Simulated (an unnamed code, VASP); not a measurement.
This is a calculation of MgS for the unnamed code.

File input.yaml:

```yaml
crystal:
  lattice:
    - [0.0, 2.60165, 2.60165]
    - [2.60165, 0.0, 2.60165]
    - [2.60165, 2.60165, 0.0]
  atoms:
    - { symbol: S, position: [0.5, 0.5, 0.5] }
    - { symbol: Mg, position: [0.0, 0.0, 0.0] }
hamiltonian:
  xc: rpbe
  pseudopotentials: { kind: paw }
  dispersion: d3bj
kpoints:
  mp_grid: { grid: [9, 9, 9] }
scf:
  occupations: { method: fermi_dirac, width: 0.05 }
output:
  forces: true
  stress: true
  eigenvalues: true
relax:
  f_tol: 0.01
  max_steps: 40
  cell: { stress_tol: 0.05 }
```

Potentials or basis: unnamed-code PAW.

Launch:

```console
$ dft run input.yaml --threads 2 --pin off --max-ram 5632MiB --backend cpu --events-out ev --progress --plain --runs-dir out
```

Task: Translate it to VASP 6.6.1. Potentials there: VASP PAW PBE potentials, release 64 (S, Mg).

Result: As run (the cutoff follows the program's own potentials):

INCAR

```
SYSTEM = MgS
PREC = Accurate
ENCUT = 600
EDIFF = 1E-6
ISMEAR = -1
SIGMA = 0.05
LREAL = .False.
LASPH = .True.
NELM = 100
ALGO = Normal
ISIF = 3
LWAVE = .False.
LCHARG = .False.
GGA = RP
IVDW = 12
IBRION = 2
NSW = 60
EDIFFG = -0.01
```

The input KPOINTS:

```
Automatic mesh
0
Gamma
  9 9 9
  0 0 0
```

POSCAR

```
MgS
1.0
    0.0000000000      2.6016500000      2.6016500000
    2.6016500000      0.0000000000      2.6016500000
    2.6016500000      2.6016500000      0.0000000000
S Mg
1 1
Direct
    0.5000000000      0.5000000000      0.5000000000
    0.0000000000      0.0000000000      0.0000000000
```

Potentials or basis: VASP PAW PBE potentials, release 64 (S, Mg).

Launch:

```console
$ cat potpaw_PBE.64/S/POTCAR potpaw_PBE.64/Mg/POTCAR > POTCAR
$ mpirun -np 1 vasp_std > vasp.out
```

Both were run:

|  | VASP | unnamed code | unnamed code less VASP |
| --- | --- | --- | --- |
| gap on the k mesh at the Fermi level, each at its own relaxed structure (eV) | 3.40 | 3.41 | +0.012 |
| relaxed volume (Å³/atom) | 14.80 | 14.87 | +0.070 |
| relaxed cell length with the largest relative difference (Å) | 3.472 | 3.478 | +0.0054 |

VASP's potentials were made for PBE, not for RPBE. VASP's potentials hold 8 valence electrons a cell and the unnamed code's 16, so a difference there can come from the potentials and not from the codes.

Noted on VASP's run: the volume moved by over 15 %. Noted on the unnamed code's run: the volume moved by over 15 %; odd divisions of the mesh miss points on the zone boundary, where band edges often lie, so the gap on the mesh can be too wide; the plane-wave basis is chosen anew once the cell has moved, so the energies of steps on either side of that aren't comparable.

How long it took:

- unnamed code: 2.4 s of wall time on 2 threads of an Intel Xeon Platinum 8488C (Sapphire Rapids), started by `dft run input.yaml --threads 2 --pin off --max-ram 5632MiB --backend cpu --events-out ev --progress --plain --runs-dir out`.

Each time is that of a single run on a host shared with other jobs, which can slow it. The unnamed code's time covers its whole relaxation, of 5 steps. The unnamed code was a development build. These times show the scale of the cost.
